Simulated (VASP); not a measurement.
# BAs: single point with PBE0

BAs:

```
CELL_PARAMETERS angstrom
2.87538 0.00000 0.00000
0.00000 2.87538 0.00000
0.00000 0.00000 2.87538
ATOMIC_POSITIONS crystal
B 0.50000 0.50000 0.50000
As 0.00000 0.00000 0.00000
```

```yaml
Program: VASP 6.6.1
Task: single point
Functional: PBE0
Potentials_or_basis: VASP PAW PBE potentials, release 64 (B, As)
Cutoff: 520 eV
k_mesh: 5 × 5 × 5
Occupations: fermi-dirac, width 0.05 eV
Spin: no spin polarisation
```

- Pressure: -0.5 GPa
- Band gap on the k mesh: zero (bands 4 and 5 overlap by 4.74 eV)

Levels at points of the mesh, in eV from the Fermi level:
| k point | band 1 | band 2 | band 3 | band 4 | band 5 | band 6 | band 7 | band 8 | band 9 |
| --- | --- | --- | --- | --- | --- | --- | --- | --- | --- |
| (0.00, 0.00, 0.00) | -19.02 | -1.77 | -1.77 | -1.77 | 0.58 | 6.10 | 6.10 | 11.34 | 11.34 |

Wall time 92 s on 1 thread of Intel(R) Xeon(R) 6975P-C (Granite Rapids), on a shared host, peak memory 0.15 GiB.

Caveat: the k points lie up to 0.44 Å⁻¹ apart, too coarse for converged energies and pressures of a metal; the PAW data sets were made with another functional, which shifts forces and pressure a little.
